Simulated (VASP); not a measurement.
Write the native input for VASP 6.6.1 that does the following.

| Item | Value |
| --- | --- |
| Task | single point |
| Functional | PBE |
| Dispersion | D3(BJ) |
| Potentials or basis | VASP PAW PBE potentials, release 64 (Mo_sv, S, Te) |
| Cutoff | 400 eV |
| k mesh | 12 × 12 × 1 |
| Occupations | gaussian, width 0.02 eV |
| Spin | no spin polarisation |
| Dipole correction | yes |
| Further INCAR settings | ALGO = Normal; EDIFF = 1e-06; NBANDS = 20; NELMDL = -8 |

The structure of TeMoS lies in POSCAR:

```
TeMoS
1.0
    3.2120701117      0.0000000000      0.0000000000
   -1.6060350558      2.7817343155      0.0000000000
    0.0000000000      0.0000000000     32.0000000000
Mo S Te
1 1 1
Direct
    0.0000000000      0.0000000000      0.5056666128
    0.3333333333      0.6666666667      0.5528884416
    0.6666666667      0.3333333333      0.4414449456
```

This cell differs from its parent crystal: biaxial strain -0.020, then relaxed in part.

One way to write it, as run:

INCAR

```
SYSTEM = TeMoS
  PREC = Accurate
  ENCUT = 400
  EDIFF = 1E-6
  ISMEAR = 0
  SIGMA = 0.02
  LREAL = .False.
  LASPH = .True.
  NELM = 120
  ALGO = Normal
  ISIF = 2
  LWAVE = .False.
  LCHARG = .False.
  LDIPOL = .True.
  IDIPOL = 3
  DIPOL = 0.5 0.5 0.500
  GGA = PE
  IVDW = 12
  NBANDS = 20
  GGA_COMPAT = .False.
  NELMDL = -8
```

KPOINTS

```
Automatic mesh
0
Gamma
  12 12 1
  0 0 0
```

Potentials or basis: VASP PAW PBE potentials, release 64 (Mo_sv, S, Te).

Launch:

```bash
$ cat potpaw_PBE.64/Mo_sv/POTCAR potpaw_PBE.64/S/POTCAR potpaw_PBE.64/Te/POTCAR > POTCAR
$ mpirun -np 1 vasp_std > vasp.out
```

It gave:

```
Largest force              : 0.014 eV/Å
Band gap on the k mesh     : 0.46 eV (least direct gap 0.60 eV)
Dispersion energy per atom : -0.381 eV
```

Caveat: the cell differs from its parent crystal (biaxial strain -0.020, then relaxed in part); spin-orbit coupling is left out, which moves the levels of the heavy elements.

Run time: 2.4 min on 1 thread of Intel Xeon 8481C, with other jobs on the host, peak memory 0.38 GiB.
